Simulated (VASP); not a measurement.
Runs of VASP 6.6.1 on W. The structure is that of space group I4/mmm (No. 139), or close to it. The cells are those of the table. 

| cell | further INCAR settings | gap on the mesh (eV) | pressure (GPa) |
| --- | --- | --- | --- |
| a = 2.884, b = 2.884, c = 2.654 Å, angles 62.6, 62.6, 54.8°, 1 atom | ALGO = Fast; EDIFF = 1e-07; NBANDS = 13 | none | 8.2 |
| a = 2.721, b = 2.721, c = 3.045 Å, angles 56.0, 56.0, 68.0°, 1 atom | ALGO = Fast; EDIFF = 1e-06; NBANDS = 13 | none | 2.9 |
| a = 2.850, b = 2.850, c = 2.700 Å, angles 61.7, 61.7, 56.5°, 1 atom | ALGO = Fast; EDIFF = 1e-06; NBANDS = 13 | none | (a) |
| a = 2.724, b = 2.724, c = 3.261 Å, angles 53.2, 53.2, 73.5°, 1 atom | ALGO = Fast; EDIFF = 1e-07; NBANDS = 13 | none | 4.0 |
| a = 2.729, b = 2.729, c = 2.993 Å, angles 56.7, 56.7, 66.5°, 1 atom | ALGO = Fast; EDIFF = 1e-07; NBANDS = 13 | none | (b) |
| a = 2.739, b = 2.739, c = 2.942 Å, angles 57.5, 57.5, 65.0°, 1 atom | ALGO = Fast; EDIFF = 1e-06; NBANDS = 13 | none | 5.8 |
| a = 2.772, b = 2.772, c = 2.843 Å, angles 59.2, 59.2, 61.7°, 1 atom | ALGO = Fast; EDIFF = 1e-07; NBANDS = 13 | none | 7.0 |

Alike in all rows: task single point; level LDA; potentials or basis VASP PAW LDA potentials, release 64 (W_sv); no spin polarisation; k mesh 22 × 22 × 22; cutoff (eV) 520; smearing gaussian 0.15 eV.

Task: Estimate the missing entries.

Result: (a) 7.5; (b) 4.3.

Caveats: spin-orbit coupling is left out, which moves the levels of the heavy elements; the cell stands under pressure (at least some runs); the stress differs along the axes, from -15 to 12 GPa (at least some runs); the stress differs along the axes, from 4 to 15 GPa (at least some runs); the stress differs along the axes, from -9 to 30 GPa (at least some runs); the stress differs along the axes, from -18 to 15 GPa (at least some runs); the stress differs along the axes, from -16 to 17 GPa (at least some runs).

A k mesh can miss the band edges, and the runs leave out spin-orbit coupling on W.

A gap of «none» marks levels without a gap at the run's occupations.

Cost: 7 timed runs behind this (LDA single point) took 52 to 81 s of wall time each (median 65 s), on one MPI rank of Intel Xeon 6975P-C (Granite Rapids). Launch command: `mpirun -np 1 vasp_std > vasp.out`. The hosts were shared with other jobs.
